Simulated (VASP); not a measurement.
A run of VASP 6.6.1 is set up as follows.

The input INCAR:

```
SYSTEM = ErCl
PREC = Accurate
ENCUT = 500
EDIFF = 1E-7
ISMEAR = 0
SIGMA = 0.1
LREAL = .False.
LASPH = .True.
NELM = 200
ALGO = Normal
ISIF = 3
LWAVE = .False.
LCHARG = .False.
GGA = PE
IBRION = 2
NSW = 100
EDIFFG = -0.01
GGA_COMPAT = .False.
NELMIN = 4
LMAXMIX = 6
```

File KPOINTS:

```
regular mesh
0
Gamma
  18 18 14
  0 0 0
```

File POSCAR:

```
ErCl
1.0
    3.4419924448      0.0000000000      0.0000000000
   -1.7209962224      2.9808528968      0.0000000000
    0.0000000000      0.0000000000      4.3445822907
Er Cl
1 1
Direct
    0.0000000000      0.0000000000      0.5000000000
    0.6666666667      0.3333333333      0.0000000000
```

Potentials or basis: VASP PAW PBE potentials, release 64 (Er_3, Cl), 4f in core.

The run is started by

```sh
$ cat potpaw_PBE.64/Er_3/POTCAR potpaw_PBE.64/Cl/POTCAR > POTCAR
$ mpirun -np 1 vasp_std > vasp.out
```

(1) Predict the relaxed volume.

(2) Estimate the space group after relaxing (to 0.1 Å).

(3) Estimate the band gap on the k mesh.

(4) Estimate the relaxed cell.

Answers

(1) 22.34 Å³/atom.

(2) P-6m2 (No. 187).

(3) zero (bands 8 and 9 overlap by 0.12 eV).

(4) a = 3.446 Å, b = 3.446 Å, c = 4.344 Å, α = 90.00°, β = 90.00°, γ = 120.00°.

Caveat: spin-orbit coupling is left out, which moves the levels of the heavy elements; the 4f electrons are frozen in the core, so they carry no moment and show no levels; the run has no spin polarisation.

The PBE cell relaxation behind this (2 atoms in its input) took 3.5 min of wall time on one MPI rank of Intel Xeon Platinum 8375C (Ice Lake). The host was shared with other jobs.
